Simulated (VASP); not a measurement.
BAs, 2 atoms in the cell. Symmetry: R3m, No. 160, trigonal system. Conventional cell: a = 3.484 Å, b = 3.484 Å, c = 8.238 Å, α = 90.00°, β = 90.00°, γ = 120.00°. Within 2.7 Å of B (site symmetry 3m) lie 4 As at 2.07 to 2.12 Å. Within 2.7 Å of As (site symmetry 3m) lie 4 B at 2.07 to 2.12 Å.  This cell differs from its parent crystal: epitaxial 111 strain +3.0%.

```yaml
Program: VASP 6.6.1
Task: single point
Functional: PBE
Potentials_or_basis: VASP PAW PBE potentials, release 64 (B, As)
Cutoff: 520 eV
k_mesh: 10 × 10 × 10
Occupations: fermi-dirac, width 0.02 eV
Spin: no spin polarisation
Dipole_correction: no
Further_INCAR_settings: ALGO = Normal; EDIFF = 1e-07; NBANDS = 11
```

Potentials or basis: VASP PAW PBE potentials, release 64 (B, As).

Run with:

```sh
$ cat potpaw_PBE.64/B/POTCAR potpaw_PBE.64/As/POTCAR > POTCAR
$ mpirun -np 1 vasp_std > vasp.out
```

Hardware: 1 thread of Intel Xeon 8259CL (shared host).

Question: How long does it take, and how much memory?

Answer: It took 56 s on 1 thread of Intel Xeon 8259CL (shared host), peak memory 0.18 GiB. Counts: scf iterations 13, k points 116.
